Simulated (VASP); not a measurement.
Slab: HfO2, a slab with vacuum.

```xyz
3
Lattice="3.0960 0.0000 0.0000 -1.5480 2.6812 0.0000 0.0000 0.0000 29.6841" Properties=species:S:1:pos:R:3 pbc="T T T"
Hf    0.0000    1.7875    9.0000
O     1.5480    0.8937   10.1530
O     1.5480    0.8937    7.8470
```

Base run:

* Program: VASP 6.6.1
* Functional: PBE
* Potentials or basis: VASP PAW PBE potentials, release 64 (Hf_pv, O)
* Cutoff: 520 eV
* k mesh: 12 × 12 × 1
* Occupations: gaussian, width 0.01 eV
* Spin: no spin polarisation

Its results: band gap on the k mesh 2.02 eV, indirect (least direct gap 2.12 eV); largest force 0.286 eV/Å.

Task: The run is repeated on the same cell with these changes: functional from PBE to r2SCAN; further incar settings from ALGO = Normal; EDIFF = 1e-07; NBANDS = 18 to ALGO = Normal; EDIFF = 1e-06; NBANDS = 18. What comes out?

Result: Band gap on the k mesh 2.46 eV, indirect (least direct gap 2.57 eV); largest force 0.173 eV/Å.

Caveats: spin-orbit coupling is left out, which moves the levels of the heavy elements; the PAW data sets were made with another functional, which shifts forces and pressure a little (some runs).

A k mesh can miss the band edges.

Wall times with 3 atoms in the input: PBE single point, 4.3 min; r2SCAN single point, 19 min. They ran on one MPI rank of AMD EPYC 7R13. Launch command: `mpirun -np 1 vasp_std > vasp.out`. The times give a sense of scale, and aren't a controlled comparison. The hosts were shared with other jobs.
